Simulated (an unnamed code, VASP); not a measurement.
ZnS in VASP and in the unnamed code

Contents of INCAR:

```
SYSTEM = ZnS
PREC = Accurate ; ENCUT = 520
EDIFF = 1E-6 ; ISMEAR = 1
SIGMA = 0.1 ; LREAL = .False.
LASPH = .True. ; NELM = 60
ALGO = Normal ; ISIF = 2
LWAVE = .False. ; LCHARG = .False.
GGA = PS ; NBANDS = 36
```

File KPOINTS:

```
Automatic mesh
0
Gamma
  6 6 6
  0 0 0
```

POSCAR

```
ZnS
1.0
    9.6066560000      0.0000000000      0.0000000000
    8.8526620266      3.7307123375      0.0000000000
    8.8526620266      1.7891633588      3.2736995923
Zn S
3 3
Direct
    0.9999700000      0.9999700000      0.9999700000
    0.2222700000      0.2222700000      0.2222700000
    0.4446100000      0.4446100000      0.4446100000
    0.0832700000      0.0832700000      0.0832700000
    0.5278400000      0.5278400000      0.5278400000
    0.3053600000      0.3053600000      0.3053600000
```

Input for the unnamed code:

```yaml
crystal:
  lattice:
    a: 9.606656
    b: 9.606656
    c: 9.606656
    alpha: 22.85166
    beta: 22.85166
    gamma: 22.85166
  atoms:
    - { symbol: Zn, position: [0.99997, 0.99997, 0.99997] }
    - { symbol: Zn, position: [0.22227, 0.22227, 0.22227] }
    - { symbol: Zn, position: [0.44461, 0.44461, 0.44461] }
    - { symbol: S, position: [0.08327, 0.08327, 0.08327] }
    - { symbol: S, position: [0.52784, 0.52784, 0.52784] }
    - { symbol: S, position: [0.30536, 0.30536, 0.30536] }
basis:
  ecutwfc: 450.0
kpoints:
  mp_grid:
    grid: [6, 6, 6]
hamiltonian:
  xc: pbesol
  hubbard:
    - { species: Zn, l: d, u_eff: 0.0 }
scf:
  occupations:
    method: cold
output:
  eigenvalues: true
```

Alike in both runs: task single point; functional PBEsol; k mesh 6 × 6 × 6; no spin polarisation.

```csv
,VASP,unnamed code
version,VASP 6.6.1,unnamed code
potentials or method,"VASP PAW PBE potentials, release 64 (Zn, S), cutoff 520 eV","plane waves, PAW"
occupations,"methfessel-paxton of order 1, width 0.1 eV",cold
valence electrons in the cell,54,54
```

|  | VASP | unnamed code | unnamed code less VASP |
| --- | --- | --- | --- |
| gap on the k mesh at the Fermi level (eV) | 2.06 | 2.06 | -0.005 |

VASP's potentials were made for PBE, not for PBEsol.
